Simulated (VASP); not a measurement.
The system is Fe.

```xyz
1
Lattice="2.2253 0.0000 0.0000 0.0000 2.2253 0.0000 0.0000 0.0000 2.2253" Properties=species:S:1:pos:R:3 pbc="T T T"
Fe    0.0000    0.0000    0.0000
```

This cell differs from its parent crystal: volume scaled by 0.92.

Base run:

| Item | Value |
| --- | --- |
| Program | VASP 6.6.1 |
| Functional | RPBE |
| Potentials or basis | VASP PAW PBE potentials, release 64 (Fe_sv) |
| Cutoff | 600 eV |
| k mesh | 15 × 15 × 15 |
| Occupations | fermi-dirac, width 0.1 eV |
| Spin | no spin polarisation |

Its results: band gap on the k mesh zero (band 8 reaches 15.22 eV, above the bottom of band 9 at 12.28 eV); pressure 15.3 GPa.

**Question.** The run is repeated on the same cell with these changes: potentials or basis from VASP PAW PBE potentials, release 64 (Fe_sv) to VASP PAW PBE potentials, release 64 (Fe); cutoff from 600 eV to 520 eV; further incar settings from ALGO = Normal; EDIFF = 1e-06; NBANDS = 14 to ALGO = Normal; EDIFF = 1e-06; NBANDS = 10; valence electrons from 16 to 8. What comes out?

**Answer.** Band gap on the k mesh zero (band 4 reaches 8.73 eV, above the bottom of band 5 at 5.82 eV); pressure 17.9 GPa.

Caveats: the PAW data sets were made with another functional, which shifts forces and pressure a little; the run has no spin polarisation.

Timing: of two timed runs behind this (RPBE single point), the shorter needed 6.9 s of wall time and the longer 7.9 s, on one MPI rank of Intel Xeon 6975P-C (Granite Rapids) or Intel Xeon Platinum 8488C (Sapphire Rapids). Launch command: `mpirun -np 1 vasp_std > vasp.out`. The hosts were shared with other jobs, which can slow a run.
